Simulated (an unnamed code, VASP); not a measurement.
# Two plane-wave programs on TiO2

```
CELL_PARAMETERS angstrom
5.56199 0.00000 0.00000
-2.78099 4.81682 0.00000
0.00000 0.00000 6.06023
ATOMIC_POSITIONS crystal
Ti 0.46762 0.00000 0.33333
Ti 0.00000 0.46762 0.66667
Ti 0.53238 0.53238 0.00000
O 0.38519 0.26225 0.22185
O 0.73775 0.12294 0.55519
O 0.87706 0.61481 0.88852
O 0.26225 0.38519 0.77815
O 0.12294 0.73775 0.44481
O 0.61481 0.87706 0.11148
```

Change from the starting cell: mode 16 (372.9 1/cm) frozen in, largest displacement +0.175 Å.

Alike in both runs: task single point; functional r2SCAN; k mesh 6 × 6 × 4; occupations gaussian, width 0.05 eV; no spin polarisation.

|  | VASP | unnamed code |
| --- | --- | --- |
| version | VASP 6.6.1 | unnamed code |
| potentials or method | VASP PAW PBE potentials, release 64 (Ti_sv, O) | scalar-relativistic, plane waves, PAW |
| plane-wave cutoff (eV) | 520 | 500 |
| valence electrons in the cell | 72 | 72 |

```csv
,VASP,unnamed code,unnamed code less VASP
gap on the k mesh at the Fermi level (eV),3.86,3.86,0.000
least direct gap on the mesh (eV),3.93,3.93,0.000
pressure (GPa),-9.2,-9.9,-0.68
"traceless stress, the component that is largest in VASP (GPa)",1.30,1.32,+0.019
rms of the force components (eV/Å),0.711,0.743,+0.0317
```

VASP's potentials were made for PBE, not for r2SCAN. Atom by atom the forces differ by 0.034 eV/Å (rms over components).

How long it took:

|  | VASP | unnamed code |
| --- | --- | --- |
| wall time | not given | 5.1 s |
| run on | 1 core | 2 threads |
| processor | Intel Xeon 8259CL | AMD EPYC 9R45 (Zen 5) |
| launch command | `mpirun -np 1 vasp_std > vasp.out` | `dft run input.yaml --threads 2 --pin off --max-ram 5120MiB --backend cpu --events-out ev --progress --plain --runs-dir out` |

Each time is that of a single run on a shared host, so it is rough. A time includes anything else that the run computed. The unnamed code was a development build.
